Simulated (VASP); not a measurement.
Runs of VASP 6.6.1 on FeO. The structure is that of space group I4/mmm (No. 139), or close to it. The cells are those of the table. 

```tsv
level	potentials or basis	fixed moment (μB)	cell	k mesh	cutoff (eV)	gap on the mesh (eV)	pressure (GPa)	moment (μB)
PBE	VASP PAW PBE potentials, release 64 (Fe_sv, O)	-	a = 3.078 Å, angles 117.3, 117.3, 94.8°, 2 atoms	12 × 12 × 12	700	none	-9.8	4.00
LDA	VASP PAW LDA potentials, release 64 (Fe, O)	-	a = 3.015 Å, angles 117.3, 117.3, 94.8°, 2 atoms	12 × 12 × 12	520	none	-14.8	3.91
PBEsol	VASP PAW PBE potentials, release 64 (Fe_sv, O)	3.0	a = 3.078 Å, angles 117.3, 117.3, 94.8°, 2 atoms	10 × 10 × 10	700	-	-26.4	3.00
LDA	VASP PAW LDA potentials, release 64 (Fe, O)	-	a = 3.098 Å, angles 117.3, 117.3, 94.8°, 2 atoms	12 × 12 × 12	520	none	-24.5	4.00
PBEsol	VASP PAW PBE potentials, release 64 (Fe_sv, O)	-	a = 3.118 Å, angles 117.3, 117.3, 94.8°, 2 atoms	12 × 12 × 12	700	none	(b)	4.00
PBEsol	VASP PAW PBE potentials, release 64 (Fe, O)	-	a = 3.015 Å, angles 117.3, 117.3, 94.8°, 2 atoms	12 × 12 × 12	520	none	-6.7	3.99
LDA	VASP PAW LDA potentials, release 64 (Fe, O)	-	a = 3.057 Å, angles 117.3, 117.3, 94.8°, 2 atoms	12 × 12 × 12	520	none	-20.0	3.97
LDA	VASP PAW LDA potentials, release 64 (Fe, O)	-	a = 3.078 Å, angles 117.3, 117.3, 94.8°, 2 atoms	12 × 12 × 12	520	none	-22.4	3.99
LDA	VASP PAW LDA potentials, release 64 (Fe, O)	-	a = 3.118 Å, angles 117.3, 117.3, 94.8°, 2 atoms	12 × 12 × 12	520	none	-26.4	4.00
LDA	VASP PAW LDA potentials, release 64 (Fe, O)	-	a = 3.138 Å, angles 117.3, 117.3, 94.8°, 2 atoms	12 × 12 × 12	520	none	(a)	4.00
```

Alike in all rows: task single point; spin collinear, ferromagnetic start; smearing fermi-dirac 0.05 eV.

Task: Estimate the missing entries.

Result: (a) -28.1; (b) -21.5.

Caveats: a cell with one magnetic atom can't hold antiferromagnetic order, which such compounds often take; semilocal functionals often make such compounds metallic where correlation or magnetic order opens a gap, which also shifts bond lengths (at least some runs); the cell stands under tension (at least some runs); the PAW data sets were made with another functional, which shifts forces and pressure a little (at least some runs); the stress differs along the axes, from -17 to -11 GPa (at least some runs); the total moment is fixed, so each spin has its own Fermi level and the state may be an excited one (at least some runs); the stress differs along the axes, from -10 to -1 GPa (at least some runs).

A gap of «none» marks levels without a gap at the run's occupations.

The runs don't all hold the same shells in valence.

Wall times with 2 atoms in the input: LDA single point (6 runs), 36 s to 1.9 min each; PBEsol single point (3 runs), 88 s to 2 min each; PBE single point, 2.9 min. They ran on one MPI rank of various Intel Xeon processors. Launch command: `mpirun -np 1 vasp_std > vasp.out`. This isn't a like-for-like benchmark. The hosts were shared with other jobs, which can slow a run.
